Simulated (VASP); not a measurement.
Wanted: the native input for a VASP 6.6.1 run.

```
Task                   : single point
Functional             : PBE
Potentials or basis    : VASP PAW PBE potentials, release 64 (Be, Si)
Cutoff                 : 600 eV
k mesh                 : 7 × 7 × 3
Occupations            : gaussian, width 0.1 eV
Spin                   : no spin polarisation
Dipole correction      : no
Further INCAR settings : ALGO = Normal; EDIFF = 1e-06; NBANDS = 11; ISYM = 0
```

The structure of Be2Si lies in POSCAR:

```
Be2Si
1.0
    0.0000000000      2.8131899051      2.8131899051
    2.8131899051      0.0000000000      2.8131899051
    2.8131899051      2.8131899051      0.0000000000
Be Si
2 1
Direct
    0.7500000000      0.7500000000      0.7500000000
    0.2500000000      0.2500000000      0.2500000000
    0.0000000000      0.0000000000      0.0000000000
```

The input as run:

INCAR

```
  ALGO = Normal
  EDIFF = 1E-6
  ENCUT = 600
  GGA = PE
  GGA_COMPAT = F
  ISIF = 2
  ISMEAR = 0
  ISYM = 0
  LASPH = T
  LCHARG = F
  LREAL = F
  LWAVE = F
  NBANDS = 11
  NELM = 120
  PREC = Accurate
  SIGMA = 0.1
```

KPOINTS

```
k-points
0
Gamma
  7 7 3
```

Potentials or basis: VASP PAW PBE potentials, release 64 (Be, Si).

Run with:

```bash
$ cat potpaw_PBE.64/Be/POTCAR potpaw_PBE.64/Si/POTCAR > POTCAR
$ mpirun -np 1 vasp_std > vasp.out
```

Results of the run:

- Pressure: -13.2 GPa
- Band gap on the k mesh: zero (bands 4 and 5 overlap by 0.97 eV)

Caveat: the k points lie up to 0.53 Å⁻¹ apart, too coarse for converged energies and pressures of a metal.

It took 32 s on 1 thread of Intel(R) Xeon(R) Processor (Emerald Rapids) (shared host), peak memory 0.19 GiB.
